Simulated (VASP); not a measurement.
A run of VASP 6.6.1:

File INCAR:

```
SYSTEM = Rh
PREC     = Accurate       ! precision mode
ENCUT    = 500            ! plane-wave cutoff, eV
EDIFF    = 1E-6           ! SCF threshold, eV
ISMEAR   = 0              ! smearing method
SIGMA    = 0.1            ! smearing width, eV
LREAL    = .FALSE.        ! projectors in reciprocal space
LASPH    = .TRUE.         ! aspherical terms in the spheres
NELM     = 120            ! most SCF steps
ALGO     = Normal         ! electronic algorithm
ISIF     = 2              ! what is computed and relaxed
LWAVE    = .FALSE.        ! write WAVECAR
LCHARG   = .FALSE.        ! write CHGCAR
GGA      = PE             ! functional
NBANDS   = 14             ! bands
GGA_COMPAT= .FALSE.
```

KPOINTS

```
regular mesh
0
G
  18 18 18
  0 0 0
```

POSCAR

```
Rh
1.0
    0.0000000000      1.8556546768      1.8556546768
    1.8556546768      0.0000000000      1.8556546768
    1.8556546768      1.8556546768      0.0000000000
Rh
1
Direct
    0.0000000000      0.0000000000      0.0000000000
```

Potentials or basis: VASP PAW PBE potentials, release 64 (Rh_pv).

Launch:

```sh
$ cat potpaw_PBE.64/Rh_pv/POTCAR > POTCAR
$ mpirun -np 1 vasp_std > vasp.out
```

Hardware: 1 thread of AMD EPYC 9R45 96-Core Processor (Zen 5), on a shared host.

**Question.** How long does it take, and how much memory?

**Answer.** Run time: 13 s on 1 thread of AMD EPYC 9R45 96-Core Processor (Zen 5), with other jobs on the host, peak memory 0.12 GiB. Counts: scf iterations 11, k points 195.
